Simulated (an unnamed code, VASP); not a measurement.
**PbF2 in VASP and in the unnamed code**

```
Pb F
1.0
    -0.01500    3.00036    3.00036
     2.98536    0.00000    2.98536
     3.00036    3.00036   -0.01500
Pb F
1 2
Direct
  0.00000 0.00000 0.00000
  0.25000 0.25000 0.25000
  0.75000 0.75000 0.75000
```

Change from the starting cell: strain e5 = -0.01, atoms carried along.

Alike in both runs: task single point; functional PBE; k mesh 10 × 10 × 10; occupations gaussian, width 0.05 eV; no spin polarisation.

|  | VASP | unnamed code |
| --- | --- | --- |
| version | VASP 6.6.1 | unnamed code |
| potentials or method | VASP PAW PBE potentials, release 64 (Pb_d, F) | scalar-relativistic, plane waves, PAW |
| plane-wave cutoff (eV) | 520 | 420 |
| valence electrons in the cell | 28 | 28 |

|  | VASP | unnamed code | unnamed code less VASP |
| --- | --- | --- | --- |
| gap on the k mesh at the Fermi level (eV) | 4.42 | 4.42 | +0.006 |
| least direct gap on the mesh (eV) | 4.56 | 4.56 | +0.003 |
| pressure (GPa) | -0.2 | 0.0 | +0.21 |
| traceless stress, the component that is largest in VASP (GPa) | 0.27 | 0.27 | -0.005 |
| rms of the force components (eV/Å) | 0.010 | 0.010 | -0.0002 |

Atom by atom the forces differ by 0.000 eV/Å (rms over components).

Neither program's run includes spin-orbit coupling.

Time and hardware:

|  | VASP | unnamed code |
| --- | --- | --- |
| wall time | not given | 0.82 s |
| run on | 1 core | 4 threads |
| processor | Intel Xeon 8259CL | AMD EPYC 9R45 (Zen 5) |
| launch command | `mpirun -np 1 vasp_std > vasp.out` | `dft run input.yaml --threads 4 --pin off --max-ram 7168MiB --backend cpu --events-out ev --progress --plain --runs-dir out` |

Each run was timed once on a shared host, so it is rough. A time includes anything else that the run computed. The unnamed code was a development build. These times show the scale of the cost.
